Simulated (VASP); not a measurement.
# HfZrS4 (an interface model) in VASP: single point with PBE

Aim: the single point of HfZrS4 (an interface model) with PBE.

All numbers are computed with VASP 6.6.1; they aren't measurements. Logs are shortened: lines on timing, memory, paths and dates and some standing lists are left out, and cuts for length are marked.

## (1) The cell of the first run

The cell holds layers of an interface, 6 atoms: a = 3.641 Å, b = 3.641 Å, c = 23.980 Å, α = 90.00°, β = 90.00°, γ = 120.00°.

## (2) Single point, PBE

INCAR

```
PREC = Accurate
ENCUT = 400
EDIFF = 1E-6
ISMEAR = 0
SIGMA = 0.04
LREAL = F
LASPH = T
NELM = 120
ALGO = Normal
ISIF = 2
LWAVE = F
LCHARG = F
LDIPOL = T
IDIPOL = 3
DIPOL = 0.5 0.5 0.500
GGA = PE
NBANDS = 32
GGA_COMPAT = F
NELMDL = -8
```

KPOINTS

```
Automatic mesh
0
Gamma
  12 12 1
```

POSCAR

```
HfZrS4
1.0
    3.6412540020      0.0000000000      0.0000000000
   -1.8206270010      3.1534184674      0.0000000000
    0.0000000000      0.0000000000     23.9800000000
S Hf Zr
4 1 1
Direct
    0.3333333333      0.6666666667      0.3145598124
    0.6666666667      0.3333333333      0.4349246051
    0.0000000000      0.0000000000      0.5639594622
    0.3333333333      0.6666666667      0.6857200399
    0.0000000000      0.0000000000      0.3747604277
    0.6666666667      0.3333333333      0.6248246102
```

Potentials or basis: VASP PAW PBE potentials, release 64 (S, Hf_pv, Zr_sv).

Started as:

```bash
cat potpaw_PBE.64/S/POTCAR potpaw_PBE.64/Hf_pv/POTCAR potpaw_PBE.64/Zr_sv/POTCAR > POTCAR
mpirun -np 1 vasp_std > vasp.out
```

OUTCAR:

```text
PREC = Accurate
   ENCUT = 400
   EDIFF = 1E-6
   ISMEAR = 0
   LREAL = F
   LASPH = T
   NELM = 120
   ISIF = 2
   GGA = PE
   NELMDL = -8

 ion  position               nearest neighbor table
   1  0.333  0.667  0.315-   5 2.55   5 2.55   5 2.55
   2  0.667  0.333  0.435-   5 2.55   5 2.55   5 2.55
   3  0.000  0.000  0.564-   6 2.56   6 2.56   6 2.56
   4  0.333  0.667  0.686-   6 2.56   6 2.56   6 2.56
   5  0.000  0.000  0.375-   2 2.55   2 2.55   2 2.55   1 2.55   1 2.55   1 2.55
   6  0.667  0.333  0.625-   3 2.56   3 2.56   3 2.56   4 2.56   4 2.56   4 2.56

  LATTYP: Found a hexagonal cell.
 ALAT       =     3.6412540020
 C/A-ratio  =     6.5856432940

  Lattice vectors:

 A1 = (   3.6412540020,   0.0000000000,   0.0000000000)
 A2 = (  -1.8206270010,   3.1534184674,   0.0000000000)
 A3 = (   0.0000000000,   0.0000000000,  23.9800000000)

Analysis of symmetry for initial positions (statically):
=====================================================================
 Subroutine PRICEL returns:
 Original cell was already a primitive cell.

 Routine SETGRP: Setting up the symmetry group for a
 hexagonal supercell.

 Subroutine GETGRP returns: Found  6 space group operations
 (whereof  6 operations were pure point group operations)
 out of a pool of 24 trial point group operations.

The static configuration has the point symmetry C_3v.

Analysis of symmetry for dynamics (positions and initial velocities):
=====================================================================
 Subroutine PRICEL returns:
 Original cell was already a primitive cell.

 Routine SETGRP: Setting up the symmetry group for a
 hexagonal supercell.

 Subroutine GETGRP returns: Found  6 space group operations
 (whereof  6 operations were pure point group operations)
 out of a pool of 24 trial point group operations.

The dynamic configuration has the point symmetry C_3v.

 Subroutine INISYM returns: Found  6 space group operations
 (whereof  6 operations are pure point group operations),
 and found     1 'primitive' translations

----------------------------------------------------------------------------------------

                                     Primitive cell

  volume of cell :     275.3479

  direct lattice vectors                    reciprocal lattice vectors
     3.641254002  0.000000000  0.000000000     0.274630663  0.158558087  0.000000000
    -1.820627001  3.153418467  0.000000000     0.000000000  0.317116174  0.000000000
     0.000000000  0.000000000 23.980000000     0.000000000  0.000000000  0.041701418

  length of vectors
     3.641254002  3.641254002 23.980000000     0.317116174  0.317116174  0.041701418

  position of ions in fractional coordinates (direct lattice)
     0.333333333  0.666666667  0.314559812
     0.666666667  0.333333333  0.434924605
     0.000000000  0.000000000  0.563959462
     0.333333333  0.666666667  0.685720040
     0.000000000  0.000000000  0.374760428
     0.666666667  0.333333333  0.624824610

  ion indices of the primitive-cell ions
   primitive index   ion index
                 1           1
                 2           2
                 3           3
                 4           4
                 5           5
                 6           6

----------------------------------------------------------------------------------------

 KPOINTS: Automatic mesh

Automatic generation of k-mesh.
 Grid dimensions read from file:
 generate k-points for:   12   12    1

 Generating k-lattice:

  Cartesian coordinates                     Fractional coordinates (reciprocal lattice)
     0.022885889  0.013213174  0.000000000     0.083333333  0.000000000  0.000000000
     0.000000000  0.026426348  0.000000000     0.000000000  0.083333333  0.000000000
     0.000000000  0.000000000  0.041701418     0.000000000  0.000000000  1.000000000

  Length of vectors
     0.026426348  0.026426348  0.041701418

  Shift w.r.t. Gamma in fractional coordinates (k-lattice)
     0.000000000  0.000000000  0.000000000

 Subroutine IBZKPT returns following result:
 ===========================================

 Found     19 irreducible k-points:

 Following reciprocal coordinates:
            Coordinates               Weight
  0.000000  0.000000  0.000000      1.000000
  0.083333 -0.000000  0.000000      6.000000
  0.166667 -0.000000  0.000000      6.000000
  0.250000  0.000000  0.000000      6.000000
  0.333333  0.000000  0.000000      6.000000
  0.416667 -0.000000  0.000000      6.000000
[... 11 lines left out ...]
  0.333333  0.250000  0.000000     12.000000
  0.333333  0.333333  0.000000      2.000000
   k-points           NKPTS =     19   k-points in BZ     NKDIM =     19   number of bands    NBANDS=     32
   number of dos      NEDOS =    301   number of ions     NIONS =      6
   total plane-waves  NPLWV =  92160
   dimension x,y,z NGX =    24 NGY =   24 NGZ =  160
   dimension x,y,z NGXF=    48 NGYF=   48 NGZF=  320
   ions per type =               4   1   1
   NGX,Y,Z   is equivalent  to a cutoff of  10.96, 10.96, 11.09 a.u.
   NGXF,Y,Z  is equivalent  to a cutoff of  21.91, 21.91, 22.18 a.u.
 SYSTEM =  unknown system
   PREC   = accura    normal or accurate (medium, high low for compatibility)
   ISTART =      0    job   : 0-new  1-cont  2-samecut
   ICHARG =      2    charge: 1-file 2-atom 10-const
   ISPIN  =      1    spin polarized calculation?
   LNONCOLLINEAR =      F non collinear calculations
   LSORBIT =      F    spin-orbit coupling
   LASPH  =      T    aspherical Exc in radial PAW
   ENCUT  =  400.0 eV  29.40 Ry    5.42 a.u.   5.94  5.94 39.11*2*pi/ulx,y,z
   NELM   =    120;   NELMIN=  2; NELMDL= -8     # of ELM steps
   EDIFF  = 0.1E-05   stopping-criterion for ELM
   LREAL  =      F    real-space projection
   EDIFFG = 0.1E-04   stopping-criterion for IOM
   NSW    =      0    number of steps for IOM
   IBRION =     -1    ionic relax: 0-MD 1-quasi-New 2-CG
   NFREE  =      0    steps in history (QN), initial steepest desc. (CG)
   ISIF   =      2    stress and relaxation
   ISYM   =      2    0-nonsym 1-usesym 2-fastsym
   POTIM  = 0.5000    time-step for ionic-motion
   TEBEG  =    0.0;   TEEND  =   0.0 temperature during run
   PSTRESS=    0.0 pullay stress
   NELECT =      46.0000    total number of electrons
   NUPDOWN=      -1.0000    fix difference up-down
   EMIN   =  10.00;   EMAX   =-10.00  energy-range for DOS
   EFERMI =   0.00;   METHOD = LEGACY
   ISMEAR =     0;   SIGMA  =   0.04  broadening in eV -4-tet -1-fermi 0-gaus
   EFERMI_NEDOS =   21; number of points for ismear=-14 and -15
   IALGO  =     38    algorithm
   IMIX   =      4    mixing-type and parameters
     AMIX     =   0.40;   BMIX     =  1.00
     AMIX_MAG =   1.60;   BMIX_MAG =  1.00
  volume/ion in A,a.u.               =      45.89       309.69
  Fermi-wavevector in a.u.,A,eV,Ry     =   0.901641  1.703854 11.060938  0.812956
  Thomas-Fermi vector in A             =   2.024746
   LORBIT       =      0    0 simple, 1 ext, 2 COOP (PROOUT), +10 PAW based schemes
   GGA     = PE    functional components
   LHFCALC =     F    Hartree Fock is set to
   AEXX    =    0.0000 exact exchange contribution
   IVDW    =     0    specifies the selected vdW correction
   LEPSILON=     F    determine dielectric tensor
   LRPA    =     F    only Hartree local field effects (RPA)
 non-spin polarized calculation
 Gauss-broadening in eV      SIGMA  =   0.04
  energy-cutoff  :      400.00
  volume of cell :      275.35
 maximum number of plane-waves:      5052
 NGX is ok and might be reduce to    24
   NGX = 11   NGY = 11   NGZ = 79

 dipolmoment           0.000000      0.000000     -0.001698 electrons x Angstroem

 number of electron      46.0000002 magnetization

 dipolmoment           0.000000      0.000000      0.000921 electrons x Angstroem

 Free energy of the ion-electron system (eV)
  ---------------------------------------------------
  ext. energy  EPLUGINS =         0.00000000
  ---------------------------------------------------
  free energy    TOTEN  =       -44.31361993 eV

  energy without entropy =      -44.31361993  energy(sigma->0) =      -44.31361993

 E-fermi :  -1.1095     XC(G=0):  -5.1237

 val. band max:       -1.3427171289   @ k =   0.0000   0.0000   0.0000
 cond. band min:      -0.3271864895   @ k =   0.5000   0.0000   0.0000
 fundamental gap:      1.0155306395
 Fermi energy:        -1.1095207709

 k-point     1 :       0.0000    0.0000    0.0000
  band No.  band energies     occupation
      1     -50.1970      2.00000
      2     -32.0362      2.00000
      3     -31.9241      2.00000
      4     -31.9241      2.00000
      5     -28.2688      2.00000
      6     -28.1059      2.00000
[... 24 lines left out ...]
     31       3.8695      0.00000
     32       4.1348      0.00000

 k-point     2 :       0.0833   -0.0000    0.0000
  band No.  band energies     occupation
      1     -50.1956      2.00000
      2     -32.0338      2.00000
      3     -31.9367      2.00000
      4     -31.9269      2.00000
      5     -28.2647      2.00000
      6     -28.1252      2.00000
[... 24 lines left out ...]
     31       3.8211      0.00000
     32       3.9193      0.00000
[... 558 lines left out ...]
     31       4.1751      0.00000
     32       4.5593      0.00000

 k-point    19 :       0.3333    0.3333    0.0000
  band No.  band energies     occupation
      1     -50.1734      2.00000
      2     -32.0519      2.00000
      3     -32.0519      2.00000
      4     -31.9955      2.00000
      5     -28.2987      2.00000
      6     -28.2986      2.00000
[... 24 lines left out ...]
     31       4.0168      0.00000
     32       4.5666      0.00000

------------------------ aborting loop because EDIFF is reached ----------------------------------------

 vacuum level on the upper side and lower side of the slab       (xc-potential included)        -0.139        -0.159

  FORCE on cell =-STRESS in cart. coord.  units (eV):
  Direction    XX          YY          ZZ          XY          YZ          ZX
  --------------------------------------------------------------------------------------
  -------------------------------------------------------------------------------------
  Total        1.0867522      1.0867522      0.8556061      0.0000000     -0.0000000      0.0000000
  in kB        6.3235266      6.3235266      4.9785481      0.0000000     -0.0000000      0.0000000
  external PRESSURE =       5.8752004 kB  Pullay stress =       0.0000000 kB

 VOLUME and BASIS-vectors are now :
 -----------------------------------------------------------------------------
  energy-cutoff  :      400.00
  volume of cell :      275.35
      direct lattice vectors                 reciprocal lattice vectors
     3.641254002  0.000000000  0.000000000     0.274630663  0.158558087  0.000000000
    -1.820627001  3.153418467  0.000000000     0.000000000  0.317116174  0.000000000
     0.000000000  0.000000000 23.980000000     0.000000000  0.000000000  0.041701418

 POSITION                                       TOTAL-FORCE (eV/Angst)
 -----------------------------------------------------------------------------------
     -0.00000      2.10228      7.54314         0.000000     -0.000000     -0.025949
      1.82063      1.05114     10.42949        -0.000000      0.000000     -0.074406
      0.00000      0.00000     13.52375        -0.000000     -0.000000     -0.006996
     -0.00000      2.10228     16.44357        -0.000000      0.000000      0.107156
      0.00000      0.00000      8.98676         0.000000     -0.000000     -0.037746
      1.82063      1.05114     14.98329        -0.000000     -0.000000      0.037941
 -----------------------------------------------------------------------------------
    total drift:                               -0.000000      0.000000     -0.000427

  FREE ENERGIE OF THE ION-ELECTRON SYSTEM (eV)
  ---------------------------------------------------
  free  energy   TOTEN  =       -44.3136199348 eV

  energy  without entropy=      -44.3136199348  energy(sigma->0) =      -44.31361993

 vacuum level on the upper side and lower side of the slab         4.925         4.903
```

Run time: 3.6 min. Hardware: 1 thread of Intel Xeon (Emerald Rapids), shared host; peak memory 0.35 GiB.

What came out:

| Quantity | Value |
| --- | --- |
| Free energy | -44.3136 eV |
| Largest force | 0.107 eV/Å |
| Band gap on the k mesh | 1.02 eV (least direct gap 1.68 eV) |

Forces on the atoms (eV/Å):
```
S    0.000  0.000 -0.026
S    0.000  0.000 -0.074
S    0.000  0.000 -0.007
S    0.000  0.000  0.107
Hf   0.000  0.000 -0.038
Zr   0.000  0.000  0.038
```

Levels at points of the mesh, in eV from the valence-band top:
| k point | band 21 | band 22 | band 23 | band 24 | band 25 | band 26 |
| --- | --- | --- | --- | --- | --- | --- |
| (0.00, 0.00, 0.00) | -0.07 | 0.00 | 0.00 | 1.68 | 1.68 | 2.05 |
| (0.50, 0.00, 0.00) | -1.16 | -1.11 | -0.93 | 1.02 | 1.32 | 3.45 |

Caveat: spin-orbit coupling is left out, which moves the levels of the heavy elements.
